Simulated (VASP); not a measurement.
## In2AsN: single point with PBE

In2AsN:

```
N As In
1.0
     3.85121    0.00000    0.00000
     0.00000    6.94827    0.00000
     0.00000    0.00000    6.29315
N As In
2 2 4
Direct
  0.00000 0.93044 0.98762
  0.50000 0.06956 0.48762
  0.50000 0.39068 0.00571
  0.00000 0.60932 0.50571
  0.00000 0.95849 0.33952
  0.50000 0.37607 0.41715
  0.50000 0.04151 0.83952
  0.00000 0.62393 0.91715
```

* Program: VASP 6.6.1
* Task: single point
* Functional: PBE
* Potentials or basis: VASP PAW PBE potentials, release 64 (N, As, In_d)
* Cutoff: 600 eV
* k mesh: 6 × 4 × 4
* Occupations: fermi-dirac, width 0.02 eV
* Spin: no spin polarisation

```json
{"Pressure": "2.8 GPa", "Largest force": "0.070 eV/Å", "Band gap on the k mesh": "zero (bands 36 and 37 overlap by 0.10 eV)"}
```

Forces in eV/Å, atoms in the order of the input:
```
N    0.000  0.063 -0.008
N    0.000 -0.063 -0.008
As   0.000 -0.057 -0.020
As   0.000  0.057 -0.020
In   0.000  0.049 -0.018
In   0.000 -0.052  0.046
In   0.000 -0.049 -0.018
In   0.000  0.052  0.046
```

Stress tensor (GPa, compression positive):
```
2.50 0.00 0.00
0.00 3.15 0.00
0.00 0.00 2.87
```

Levels at points of the mesh, in eV from the Fermi level:
| k point | band 33 | band 34 | band 35 | band 36 | band 37 | band 38 | band 39 | band 40 |
| --- | --- | --- | --- | --- | --- | --- | --- | --- |
| (0.00, 0.00, 0.00) | -1.58 | -1.38 | -1.11 | -1.09 | 0.09 | 0.21 | 2.00 | 3.03 |
| (0.50, 0.00, 0.00) | -2.79 | -2.79 | -2.35 | -2.35 | 2.10 | 2.10 | 2.54 | 2.54 |
| (0.00, 0.50, 0.00) | -2.26 | -1.28 | -1.07 | 0.10 | 0.25 | 1.61 | 2.15 | 2.36 |
| (0.50, 0.50, 0.00) | -2.62 | -2.62 | -1.82 | -1.82 | 0.81 | 0.81 | 2.00 | 2.00 |
| (0.00, 0.00, 0.50) | -1.58 | -1.58 | -0.51 | -0.51 | -0.01 | -0.01 | 2.20 | 2.20 |
| (0.50, 0.00, 0.50) | -2.97 | -2.97 | -1.41 | -1.41 | 1.68 | 1.68 | 2.73 | 2.73 |
| (0.00, 0.50, 0.50) | -2.09 | -2.09 | -0.70 | -0.70 | 0.84 | 0.84 | 2.64 | 2.64 |
| (0.50, 0.50, 0.50) | -2.24 | -2.24 | -1.85 | -1.85 | 0.87 | 0.87 | 1.58 | 1.58 |

Run time: 4.5 min on 1 thread of Oxide Virtual Turin-like Processor, with other jobs on the host, peak memory 0.43 GiB.

Caveat: semilocal functionals underestimate gaps, and a narrow one can read as zero; spin-orbit coupling is left out, which moves the levels of the heavy elements.
